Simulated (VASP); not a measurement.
# Co3Sn2S2 (R-3m) in VASP: single point with LDA

Aim: the single point of Co3Sn2S2 with LDA.

Program: VASP 6.6.1. These are calculated values, not measurements. Logs are shortened: lines on timing, memory, paths and dates and some standing lists are left out, and cuts for length are marked.

**1. The cell of the first run**

The structure is trigonal, space group R-3m (No. 166). The conventional cell has a = 5.357 Å, b = 5.357 Å, c = 13.127 Å, α = 90.00°, β = 90.00°, γ = 120.00°. Within 2.9 Å of Co (site symmetry 2/m) lie 2 S at 2.17 Å and 4 Sn at 2.68 Å and 4 Co at 2.68 Å. Within 3.5 Å of Sn (site symmetry -3m) lie 6 Co at 2.68 Å and 8 S at 2.85 to 3.45 Å. Within 3.5 Å of Sn (site symmetry -3m) lie 6 Co at 2.68 Å and 6 S at 3.16 Å. S (site symmetry 3m) has 3 Co at 2.17 Å and 1 Sn at 2.85 Å within 2.9 Å.

**2. Single point, LDA**

INCAR reads:

```
SYSTEM = Co3Sn2S2
PREC = Accurate
ENCUT = 520
EDIFF = 1E-6
ISMEAR = 0
SIGMA = 0.03
LREAL = .False.
LASPH = .True.
NELM = 100
ALGO = Normal
ISIF = 2
LWAVE = .False.
LCHARG = .False.
NBANDS = 42
```

KPOINTS reads:

```
regular mesh
0
Gamma
  12 12 12
  0 0 0
```

POSCAR reads:

```
Co3Sn2S2
1.0
    2.6786950000      1.5465452793      4.3758000000
   -2.6786950000      1.5465452793      4.3758000000
    0.0000000000     -3.0930905587      4.3758000000
Co Sn S
3 2 2
Direct
    0.0000000000      0.0000000000      0.5000000000
    0.5000000000      0.0000000000      0.0000000000
    0.0000000000      0.5000000000      0.0000000000
    0.5000000000      0.5000000000      0.5000000000
    0.0000000000      0.0000000000      0.0000000000
    0.2830000000      0.2830000000      0.2830000000
    0.7170000000      0.7170000000      0.7170000000
```

Potentials or basis: VASP PAW LDA potentials, release 64 (Co, Sn_d, S).

Started as:

```console
$ cat potpaw_LDA.64/Co/POTCAR potpaw_LDA.64/Sn_d/POTCAR potpaw_LDA.64/S/POTCAR > POTCAR
$ mpirun -np 1 vasp_std > vasp.out
```

OUTCAR:

```text
SYSTEM = Co3Sn2S2
   PREC = Accurate
   ENCUT = 520
   EDIFF = 1E-6
   ISMEAR = 0
   LREAL = .False.
   LASPH = .True.
   NELM = 100
   ISIF = 2

 ion  position               nearest neighbor table
   1  0.000  0.000  0.500-   6 2.17   7 2.17   4 2.68   4 2.68   3 2.68   2 2.68   2 2.68   3 2.68
                             5 2.68   5 2.68
   2  0.500  0.000  0.000-   6 2.17   7 2.17   3 2.68   3 2.68   1 2.68   4 2.68   1 2.68   4 2.68
                             5 2.68   5 2.68
   3  0.000  0.500  0.000-   6 2.17   7 2.17   2 2.68   2 2.68   1 2.68   1 2.68   4 2.68   4 2.68
                             5 2.68   5 2.68
   4  0.500  0.500  0.500-   1 2.68   1 2.68   2 2.68   2 2.68   3 2.68   3 2.68   6 2.85   7 2.85

   5  0.000  0.000  0.000-   2 2.68   3 2.68   3 2.68   2 2.68   1 2.68   1 2.68   7 3.16   6 3.16
                             7 3.16   6 3.16   7 3.16   6 3.16
   6  0.283  0.283  0.283-   1 2.17   2 2.17   3 2.17   4 2.85   5 3.16   5 3.16   5 3.16
   7  0.717  0.717  0.717-   1 2.17   2 2.17   3 2.17   4 2.85   5 3.16   5 3.16   5 3.16

  LATTYP: Found a trigonal (rhomboedric) cell.
 ALAT       =     5.3586224763
 COS(alpha) =     0.5002299723

  Lattice vectors:

 A1 = (   2.6786950000,   1.5465452793,   4.3758000000)
 A2 = (  -2.6786950000,   1.5465452793,   4.3758000000)
 A3 = (   0.0000000000,  -3.0930905587,   4.3758000000)

Analysis of symmetry for initial positions (statically):
=====================================================================
 Subroutine PRICEL returns:
 Original cell was already a primitive cell.

 Routine SETGRP: Setting up the symmetry group for a
 trigonal (rhombohedral) supercell.

 Subroutine GETGRP returns: Found 12 space group operations
 (whereof 12 operations were pure point group operations)
 out of a pool of 12 trial point group operations.

The static configuration has the point symmetry D_3d.

Analysis of symmetry for dynamics (positions and initial velocities):
=====================================================================
 Subroutine PRICEL returns:
 Original cell was already a primitive cell.

 Routine SETGRP: Setting up the symmetry group for a
 trigonal (rhombohedral) supercell.

 Subroutine GETGRP returns: Found 12 space group operations
 (whereof 12 operations were pure point group operations)
 out of a pool of 12 trial point group operations.

The dynamic configuration has the point symmetry D_3d.

 Subroutine INISYM returns: Found 12 space group operations
 (whereof 12 operations are pure point group operations),
 and found     1 'primitive' translations

----------------------------------------------------------------------------------------

                                     Primitive cell

  volume of cell :     108.7664

  direct lattice vectors                    reciprocal lattice vectors
     2.678695000  1.546545279  4.375800000     0.186658056  0.107767079  0.076176547
    -2.678695000  1.546545279  4.375800000    -0.186658056  0.107767079  0.076176547
     0.000000000 -3.093090559  4.375800000     0.000000000 -0.215534157  0.076176547

  length of vectors
     5.358622476  5.358622476  5.358622476     0.228599736  0.228599736  0.228599736

  position of ions in fractional coordinates (direct lattice)
     0.000000000  0.000000000  0.500000000
     0.500000000  0.000000000  0.000000000
     0.000000000  0.500000000  0.000000000
     0.500000000  0.500000000  0.500000000
     0.000000000  0.000000000  0.000000000
     0.283000000  0.283000000  0.283000000
     0.717000000  0.717000000  0.717000000

  ion indices of the primitive-cell ions
   primitive index   ion index
                 1           1
                 2           2
                 3           3
                 4           4
                 5           5
                 6           6
                 7           7

----------------------------------------------------------------------------------------

 KPOINTS: regular mesh

Automatic generation of k-mesh.
 Grid dimensions read from file:
 generate k-points for:   12   12   12

 Generating k-lattice:

  Cartesian coordinates                     Fractional coordinates (reciprocal lattice)
     0.015554838  0.008980590  0.006348046     0.083333333  0.000000000 -0.000000000
    -0.015554838  0.008980590  0.006348046     0.000000000  0.083333333 -0.000000000
     0.000000000 -0.017961180  0.006348046    -0.000000000 -0.000000000  0.083333333

  Length of vectors
     0.019049978  0.019049978  0.019049978

  Shift w.r.t. Gamma in fractional coordinates (k-lattice)
     0.000000000  0.000000000  0.000000000

 Subroutine IBZKPT returns following result:
 ===========================================

 Found    189 irreducible k-points:

 Following reciprocal coordinates:
            Coordinates               Weight
  0.000000  0.000000  0.000000      1.000000
  0.083333  0.000000  0.000000      6.000000
  0.166667  0.000000  0.000000      6.000000
  0.250000  0.000000  0.000000      6.000000
  0.333333  0.000000  0.000000      6.000000
  0.416667  0.000000  0.000000      6.000000
[... 16 lines left out ...]
  0.500000  0.166667  0.000000     12.000000
 -0.416667  0.166667  0.000000     12.000000
 [... further k-points ...]
   k-points           NKPTS =    189   k-points in BZ     NKDIM =    189   number of bands    NBANDS=     42
   number of dos      NEDOS =    301   number of ions     NIONS =      7
   total plane-waves  NPLWV =  64000
   dimension x,y,z NGX =    40 NGY =   40 NGZ =   40
   dimension x,y,z NGXF=    80 NGYF=   80 NGZF=   80
   ions per type =               3   2   2
   NGX,Y,Z   is equivalent  to a cutoff of  12.41, 12.41, 12.41 a.u.
   NGXF,Y,Z  is equivalent  to a cutoff of  24.82, 24.82, 24.82 a.u.
 SYSTEM =  Co3Sn2S2
   PREC   = accura    normal or accurate (medium, high low for compatibility)
   ISTART =      0    job   : 0-new  1-cont  2-samecut
   ICHARG =      2    charge: 1-file 2-atom 10-const
   ISPIN  =      1    spin polarized calculation?
   LNONCOLLINEAR =      F non collinear calculations
   LSORBIT =      F    spin-orbit coupling
   LASPH  =      T    aspherical Exc in radial PAW
   ENCUT  =  520.0 eV  38.22 Ry    6.18 a.u.   9.96  9.96  9.96*2*pi/ulx,y,z
   NELM   =    100;   NELMIN=  2; NELMDL= -5     # of ELM steps
   EDIFF  = 0.1E-05   stopping-criterion for ELM
   LREAL  =      F    real-space projection
   EDIFFG = 0.1E-04   stopping-criterion for IOM
   NSW    =      0    number of steps for IOM
   IBRION =     -1    ionic relax: 0-MD 1-quasi-New 2-CG
   NFREE  =      0    steps in history (QN), initial steepest desc. (CG)
   ISIF   =      2    stress and relaxation
   ISYM   =      2    0-nonsym 1-usesym 2-fastsym
   POTIM  = 0.5000    time-step for ionic-motion
   TEBEG  =    0.0;   TEEND  =   0.0 temperature during run
   PSTRESS=    0.0 pullay stress
   NELECT =      67.0000    total number of electrons
   NUPDOWN=      -1.0000    fix difference up-down
   EMIN   =  10.00;   EMAX   =-10.00  energy-range for DOS
   EFERMI =   0.00;   METHOD = LEGACY
   ISMEAR =     0;   SIGMA  =   0.03  broadening in eV -4-tet -1-fermi 0-gaus
   EFERMI_NEDOS =   21; number of points for ismear=-14 and -15
   IALGO  =     38    algorithm
   IMIX   =      4    mixing-type and parameters
     AMIX     =   0.40;   BMIX     =  1.00
     AMIX_MAG =   1.60;   BMIX_MAG =  1.00
  volume/ion in A,a.u.               =      15.54       104.86
  Fermi-wavevector in a.u.,A,eV,Ry     =   1.392948  2.632290 26.399439  1.940304
  Thomas-Fermi vector in A             =   2.516641
   LORBIT       =      0    0 simple, 1 ext, 2 COOP (PROOUT), +10 PAW based schemes
   GGA     = CA    functional components
   LHFCALC =     F    Hartree Fock is set to
   AEXX    =    0.0000 exact exchange contribution
   IVDW    =     0    specifies the selected vdW correction
   LEPSILON=     F    determine dielectric tensor
   LRPA    =     F    only Hartree local field effects (RPA)
 non-spin polarized calculation
 Gauss-broadening in eV      SIGMA  =   0.03
  energy-cutoff  :      520.00
  volume of cell :      108.77
 maximum number of plane-waves:      2954
   NGX = 19   NGY = 19   NGZ = 19

 number of electron      67.0000015 magnetization

 Free energy of the ion-electron system (eV)
  ---------------------------------------------------
  ext. energy  EPLUGINS =         0.00000000
  ---------------------------------------------------
  free energy    TOTEN  =       -45.99651830 eV

  energy without entropy =      -45.99247334  energy(sigma->0) =      -45.99449582

 E-fermi :   9.4968     XC(G=0): -12.0360

 val. band max:        9.4927583947   @ k =  -0.4167   0.1667   0.1667
 cond. band min:       9.4986568128   @ k =  -0.2500   0.5000   0.1667
 fundamental gap:      0.0058984181
 Fermi energy:         9.4968221191

 k-point     1 :       0.0000    0.0000    0.0000
  band No.  band energies     occupation
      1     -12.0985      2.00000
      2     -12.0985      2.00000
      3     -12.0469      2.00000
      4     -12.0189      2.00000
      5     -12.0189      2.00000
      6     -11.9656      2.00000
[... 34 lines left out ...]
     41      13.4255      0.00000
     42      13.4255      0.00000

 k-point     2 :       0.0833    0.0000    0.0000
  band No.  band energies     occupation
      1     -12.0982      2.00000
      2     -12.0981      2.00000
      3     -12.0464      2.00000
      4     -12.0181      2.00000
      5     -12.0179      2.00000
      6     -11.9657      2.00000
[... 34 lines left out ...]
     41      13.4005      0.00000
     42      13.6312      0.00000

 k-point     3 :       0.1667    0.0000    0.0000
  band No.  band energies     occupation
      1     -12.0976      2.00000
      2     -12.0970      2.00000
      3     -12.0447      2.00000
      4     -12.0158      2.00000
      5     -12.0148      2.00000
      6     -11.9657      2.00000
[... 34 lines left out ...]
     41      13.3324      0.00000
     42      14.0955      0.00000

 k-point     4 :       0.2500    0.0000    0.0000
  band No.  band energies     occupation
      1     -12.0967      2.00000
      2     -12.0955      2.00000
      3     -12.0425      2.00000
      4     -12.0124      2.00000
      5     -12.0103      2.00000
      6     -11.9658      2.00000
[... 844 lines left out ...]
     41      13.4239      0.00000
     42      15.3806      0.00000

 k-point    23 :       0.5000    0.1667    0.0000
  band No.  band energies     occupation
      1     -12.0949      2.00000
      2     -12.0932      2.00000
      3     -12.0377      2.00000
      4     -12.0052      2.00000
      5     -12.0026      2.00000
      6     -11.9657      2.00000
[... 34 lines left out ...]
     41      13.6811      0.00000
     42      15.2708      0.00000

 k-point    24 :      -0.4167    0.1667    0.0000
  band No.  band energies     occupation
      1     -12.0946      2.00000
      2     -12.0932      2.00000
      3     -12.0373      2.00000
      4     -12.0058      2.00000
      5     -12.0014      2.00000
      6     -11.9658      2.00000
[... 34 lines left out ...]
     41      13.5928      0.00000
     42      15.5336      0.00000

 [... further k-points ...]
[... 5 lines left out ...]
  --------------------------------------------------------------------------------------
  -------------------------------------------------------------------------------------
  Total       -6.0876206     -6.0876206     -6.8436354      0.0000000      0.0000000     -0.0000000
  in kB      -89.6733794    -89.6733794   -100.8098162      0.0000000      0.0000000     -0.0000000
  external PRESSURE =     -93.3855250 kB  Pullay stress =       0.0000000 kB

 VOLUME and BASIS-vectors are now :
 -----------------------------------------------------------------------------
  energy-cutoff  :      520.00
  volume of cell :      108.77
      direct lattice vectors                 reciprocal lattice vectors
     2.678695000  1.546545279  4.375800000     0.186658056  0.107767079  0.076176547
    -2.678695000  1.546545279  4.375800000    -0.186658056  0.107767079  0.076176547
     0.000000000 -3.093090559  4.375800000     0.000000000 -0.215534157  0.076176547

 POSITION                                       TOTAL-FORCE (eV/Angst)
 -----------------------------------------------------------------------------------
      0.00000     -1.54655      2.18790         0.000000      0.000000     -0.000000
      1.33935      0.77327      2.18790         0.000000      0.000000     -0.000000
     -1.33935      0.77327      2.18790         0.000000      0.000000     -0.000000
      0.00000     -0.00000      6.56370        -0.000000      0.000000     -0.000000
      0.00000      0.00000      0.00000         0.000000      0.000000     -0.000000
      0.00000     -0.00000      3.71505         0.000000      0.000000     -1.037017
      0.00000     -0.00000      9.41235         0.000000     -0.000000      1.037017
 -----------------------------------------------------------------------------------
    total drift:                               -0.000000      0.000000     -0.000000

  FREE ENERGIE OF THE ION-ELECTRON SYSTEM (eV)
  ---------------------------------------------------
  free  energy   TOTEN  =       -45.9965182970 eV

  energy  without entropy=      -45.9924733360  energy(sigma->0) =      -45.99449582
```

Wall time 11 min (1 thread of AMD EPYC 9R45 (Zen 5), shared host); peak memory 0.71 GiB.

What came out:

```
Free energy            : -45.9965 eV
Pressure               : -9.3 GPa
Largest force          : 1.037 eV/Å
Band gap on the k mesh : zero (an odd number of electrons rules out a gap without spin polarisation)
```

Forces in eV/Å, atoms in the order of the input:
```
Co   0.000  0.000  0.000
Co   0.000  0.000  0.000
Co   0.000  0.000  0.000
Sn   0.000  0.000  0.000
Sn   0.000  0.000  0.000
S    0.000  0.000 -1.037
S    0.000  0.000  1.037
```

Levels at points of the mesh, in eV from the Fermi level:
```tsv
k point	band 31	band 32	band 33	band 34	band 35	band 36
(0.00, 0.00, 0.00)	-0.84	-0.78	-0.78	-0.04	0.16	0.16
(0.50, 0.00, 0.00)	-0.85	-0.80	-0.35	0.08	0.39	0.49
(0.50, 0.50, 0.00)	-0.95	-0.92	-0.72	-0.09	0.60	1.11
(0.50, 0.50, 0.50)	-0.82	-0.34	-0.34	-0.04	0.40	0.40
```

Caveat: the cell stands under tension; spin-orbit coupling is left out, which moves the levels of the heavy elements; the run has no spin polarisation; forces of over 1 eV/Å act on the atoms, so gaps and moduli don't describe the material at rest. Spin polarisation is off, so any magnetic state and its effect on volume and gap are missing.
